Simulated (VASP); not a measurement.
Wanted: the native input for a VASP 6.6.1 run.

```
Task                   : single point
Functional             : PBEsol
Potentials or basis    : VASP PAW PBE potentials, release 64 (Ir_sv_GW)
Cutoff                 : 560 eV
k mesh                 : 22 × 22 × 22
Occupations            : gaussian, width 0.15 eV
Spin                   : no spin polarisation
Dipole correction      : no
Further INCAR settings : ALGO = Normal; EDIFF = 1e-06; NBANDS = 14
```

The structure of Ir lies in POSCAR:

```
Ir
1.0
    0.0000000000      1.9197000000      1.8429120000
    1.9197000000      0.0000000000      1.8429120000
    1.9197000000      1.9197000000      0.0000000000
Ir
1
Direct
    0.0000000000      0.0000000000      0.0000000000
```

This cell differs from its parent crystal: strain +0.000 along x and y, -0.040 along z.

One way to write it, as run:

INCAR

```
ALGO = Normal ; EDIFF = 1E-6
ENCUT = 560 ; GGA = PS
GGA_COMPAT = F ; ISIF = 2
ISMEAR = 0 ; LASPH = T
LCHARG = T ; LELF = T
LREAL = F ; LVHAR = T
LWAVE = F ; NBANDS = 14
NELM = 120 ; PREC = Accurate
SIGMA = 0.15
```

KPOINTS

```
k-points
0
Gamma
  22 22 22
```

Potentials or basis: VASP PAW PBE potentials, release 64 (Ir_sv_GW).

The run is started by

```bash
$ cat potpaw_PBE.64/Ir_sv_GW/POTCAR > POTCAR
$ mpirun -np 1 vasp_std > vasp.out
```

Results of the run:

The pressure is 12.7 GPa. The band gap on the k mesh is zero (an odd number of electrons rules out a gap without spin polarisation).

Caveat: the cell differs from its parent crystal (strain +0.000 along x and y, -0.040 along z); the stress differs along the axes, from 7 to 24 GPa; the PAW data sets were made with another functional, which shifts forces and pressure a little; spin-orbit coupling is left out, which moves the levels of the heavy elements.

It took 3.1 min on 1 thread of Intel(R) Xeon(R) Platinum 8375C CPU @ 2.90GHz (Ice Lake), on a shared host, peak memory 0.31 GiB.
